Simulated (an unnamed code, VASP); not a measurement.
One calculation of Zn27TeS26, two programs

```
Zn Te S
1.0
     0.00000    8.10600    8.10600
     8.10600    0.00000    8.10600
     8.10600    8.10600    0.00000
Zn Te S
27 1 26
Cartesian
  1.3510 1.3510 1.3510
  4.0530 4.0530 1.3510
  6.7550 6.7550 1.3510
  4.0530 1.3510 4.0530
  6.7550 4.0530 4.0530
  9.4570 6.7550 4.0530
  6.7550 1.3510 6.7550
  9.4570 4.0530 6.7550
  12.1590 6.7550 6.7550
  1.3510 4.0530 4.0530
  4.0530 6.7550 4.0530
  6.7550 9.4570 4.0530
  4.0530 4.0530 6.7550
  6.7550 6.7550 6.7550
  9.4570 9.4570 6.7550
  6.7550 4.0530 9.4570
  9.4570 6.7550 9.4570
  12.1590 9.4570 9.4570
  1.3510 6.7550 6.7550
  4.0530 9.4570 6.7550
  6.7550 12.1590 6.7550
  4.0530 6.7550 9.4570
  6.7550 9.4570 9.4570
  9.4570 12.1590 9.4570
  6.7550 6.7550 12.1590
  9.4570 9.4570 12.1590
  12.1590 12.1590 12.1590
  0.0000 0.0000 0.0000
  2.7020 2.7020 0.0000
  5.4040 5.4040 0.0000
  2.7020 0.0000 2.7020
  5.4040 2.7020 2.7020
  8.1060 5.4040 2.7020
  5.4040 0.0000 5.4040
  8.1060 2.7020 5.4040
  10.8080 5.4040 5.4040
  0.0000 2.7020 2.7020
  2.7020 5.4040 2.7020
  5.4040 8.1060 2.7020
  2.7020 2.7020 5.4040
  5.4040 5.4040 5.4040
  8.1060 8.1060 5.4040
  5.4040 2.7020 8.1060
  8.1060 5.4040 8.1060
  10.8080 8.1060 8.1060
  0.0000 5.4040 5.4040
  2.7020 8.1060 5.4040
  5.4040 10.8080 5.4040
  2.7020 5.4040 8.1060
  5.4040 8.1060 8.1060
  8.1060 10.8080 8.1060
  5.4040 5.4040 10.8080
  8.1060 8.1060 10.8080
  10.8080 10.8080 10.8080
```

Alike in both runs: task electric field gradients; functional PBE; k mesh 2 × 2 × 2; occupations fermi-dirac, width 0.01 eV; no spin polarisation.

```csv
,VASP,unnamed code
version,VASP 6.6.1,unnamed code
potentials or method,"VASP PAW PBE potentials, release 64 (Zn, Te, S)","plane-wave PAW, scalar-relativistic"
plane-wave cutoff (eV),520,420
valence electrons in the cell,486,496
```

```csv
,VASP,unnamed code,unnamed code less VASP
gap on the k mesh at the Fermi level (eV),2.11,2.10,-0.006
pressure (GPa),3.3,3.1,-0.17
rms of the force components (eV/Å),0.385,0.383,-0.0016
size of Vzz on the site where it differs most (V/Å²),36.8,27.2,-9.58
```

Atom by atom the forces differ by 0.002 eV/Å (rms over components). VASP's potentials hold 486 valence electrons a cell and the unnamed code's 496, so a difference there can come from the potentials and not from the codes.

Spin-orbit coupling is off throughout.

Time and hardware:

|  | VASP | unnamed code |
| --- | --- | --- |
| wall time | not given | 30 s |
| run on | 1 MPI rank | 4 threads |
| processor | AMD EPYC 7R13 (Zen 3) | Intel Xeon Platinum 8488C (Sapphire Rapids) |
| GPUs | 1 NVIDIA H100 GPU | none |
| launch command | `mpirun -np 1 vasp_std > vasp.out` | `dft run input.yaml --threads 4 --pin off --max-ram 8192MiB --backend cpu --events-out ev --progress --plain --runs-dir out` |

Each time is that of a single run on a shared host, so it is rough. A run may also have computed things that aren't shown. The unnamed code was a development build. These times show the scale of the cost.
